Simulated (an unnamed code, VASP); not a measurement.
## SiC5: VASP beside the unnamed code

```xyz
6
Lattice="0.0000 3.0620 3.0620 3.0620 0.0000 3.0620 3.0620 3.0620 0.0000" Properties=species:S:1:pos:R:3 pbc="T T T"
Si    3.0620    3.0620    3.0620
C     5.5695    3.6164    3.6164
C     5.5695    5.5695    5.5695
C     1.5310    1.5310    1.5310
C     3.6164    3.6164    5.5695
C     3.6164    5.5695    3.6164
```

Change from the starting cell: species swapped into the HfNi5 type (F-43m, No. 216).

Alike in both runs: functional PBE; k mesh 4 × 4 × 4; occupations gaussian, width 0.1 eV; collinear spin.

The unnamed code relaxed the structure, and its values are those at the end. VASP's run is a single point on that final structure, the one shown.

|  | VASP | unnamed code |
| --- | --- | --- |
| version | VASP 6.6.1 | unnamed code |
| potentials or method | VASP PAW PBE potentials, release 64 (Si, C_h) | scalar-relativistic, plane waves, PAW |
| plane-wave cutoff (eV) | 1300 | 420 |
| valence electrons in the cell | 24 | 24 |

|  | VASP | unnamed code | unnamed code less VASP |
| --- | --- | --- | --- |
| gap on the k mesh at the Fermi level (eV) | none | none | - |
| pressure (GPa) | -0.3 | -0.4 | -0.04 |
| rms of the force components (eV/Å) | 0.010 | 0.003 | -0.0076 |
| net moment per atom (μB) | 0.00 | 0.02 | +0.019 |
| size of the moment on the site where the two differ most (μB) | 0.00 | 0.09 | +0.085 |

Site moments also hang on the region over which each program counts them. A gap of «none» marks a metal or a gap that the smearing closes. The unnamed code's warnings: seeded moment not kept.

The k mesh is coarse, so the values compare programs but aren't converged.

Time and hardware:

|  | VASP | unnamed code |
| --- | --- | --- |
| wall time | not given | 63 s |
| run on | 1 core | 1 thread |
| processor | Intel Xeon 6975P-C (Granite Rapids) | Intel Xeon at 2.7 GHz |
| launch command | `mpirun -np 1 vasp_std > vasp.out` | `dft run input.yaml --threads 1 --pin off --max-ram 2560MiB --backend cpu --events-out ev --progress --plain --runs-dir out` |

Each time is that of a single run on a host shared with other jobs, which can slow it. The unnamed code's time covers its whole relaxation, of 11 steps. The unnamed code was a development build. These times show the scale of the cost.
